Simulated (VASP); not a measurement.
The system is Ru.

```xyz
2
Lattice="2.7058 0.0000 0.0000 -1.3529 2.3433 0.0000 0.0000 0.0000 4.2819" Properties=species:S:1:pos:R:3 pbc="T T T"
Ru    0.0000    1.5622    1.0705
Ru    1.3529    0.7811    3.2114
```

| Property | Result |
| --- | --- |
| Program | VASP 6.6.1 |
| Task | relaxation of cell and atoms |
| Functional | LDA |
| Potentials or basis | VASP PAW LDA potentials, release 64 (Ru_pv) |
| Cutoff | 600 eV |
| k mesh | 14 × 14 × 8 |
| Occupations | fermi-dirac, width 0.1 eV |
| Spin | no spin polarisation |

At the start: pressure -11.3 GPa; volume 13.57 Å³/atom.

Task: Where does the relaxation end?

Result: Over 12 steps the energy falls by 16.2 meV/atom and the volume is 13.13 Å³/atom (-3.3 %); space group P6_3/mmc (No. 194, to 0.1 Å) before and after.

Step by step:
```csv
step,energy change (eV),largest force (eV/Å),pressure (GPa),volume (Å³)
1,0.0000,0.0000,-11.28,27.15
2,0.3618,0.0000,51.78,23.56
3,-0.0324,0.0000,-0.54,26.30
4,-0.0325,0.0000,-0.05,26.27
5,-0.0325,0.0000,0.18,26.25
6,-0.0324,0.0000,-0.47,26.30
7,-0.0325,0.0000,-0.03,26.27
8,-0.0325,0.0000,-0.09,26.27
9,-0.0325,0.0000,-0.11,26.27
10,-0.0325,0.0000,-0.10,26.27
11,-0.0325,0.0000,0.27,26.25
12,-0.0325,0.0000,0.07,26.26
```

Final structure:
```cif
data_structure
_symmetry_space_group_name_H-M 'P 1'
_symmetry_Int_Tables_number 1
_cell_length_a 2.6782
_cell_length_b 2.6782
_cell_length_c 4.2278
_cell_angle_alpha 90.000
_cell_angle_beta 90.000
_cell_angle_gamma 120.000
_cell_volume 26.26
loop_
_atom_site_label
_atom_site_type_symbol
_atom_site_fract_x
_atom_site_fract_y
_atom_site_fract_z
_atom_site_occupancy
Ru1 Ru 0.33333 0.66667 0.25000 1
Ru2 Ru 0.66667 0.33333 0.75000 1
```

The LDA cell relaxation behind this (2 atoms in its input) needed 5.9 min on one MPI rank of Intel Xeon Platinum 8259CL (Skylake/Cascade Lake). The command was `mpirun -np 1 vasp_std > vasp.out`. The host was shared, so the time is rough.
